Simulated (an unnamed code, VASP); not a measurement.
# One calculation of CsCl, two programs

```xyz
2
Lattice="4.3414 0.0000 0.0000 0.0000 4.3414 0.0000 0.0000 0.0000 4.3414" Properties=species:S:1:pos:R:3 pbc="T T T"
Cs    0.0000    0.0000    0.0000
Cl    2.1707    2.1707    2.1707
```

Alike in both runs: task single point; functional PBE; k mesh 6 × 6 × 6; occupations gaussian, width 0.02 eV; no spin polarisation.

|  | VASP | unnamed code |
| --- | --- | --- |
| version | VASP 6.6.1 | unnamed code |
| potentials or method | VASP PAW PBE potentials, release 64 (Cs_sv, Cl), cutoff 500 eV | scalar-relativistic, plane waves, PAW |
| valence electrons in the cell | 16 | 16 |

```tsv
	VASP	unnamed code	unnamed code less VASP
gap on the k mesh at the Fermi level (eV)	4.62	4.63	+0.010
least direct gap on the mesh (eV)	4.62	4.63	+0.007
pressure (GPa)	-1.1	-1.1	+0.01
```

Spin-orbit coupling is off throughout.

Cost of the runs:

|  | VASP | unnamed code |
| --- | --- | --- |
| wall time | not given | 1.4 s |
| run on | 1 core | 1 thread |
| processor | Intel Xeon 8259CL | Intel Xeon Platinum 8259CL (Skylake/Cascade Lake) |
| launch command | `mpirun -np 1 vasp_std > vasp.out` | `dft run input.yaml --threads 1 --pin off --max-ram 2560MiB --backend cpu --events-out ev --progress --plain --runs-dir out` |

Each run was timed once on a shared host, so it is rough. A time includes anything else that the run computed. The unnamed code was a development build. These times show the scale of the cost.
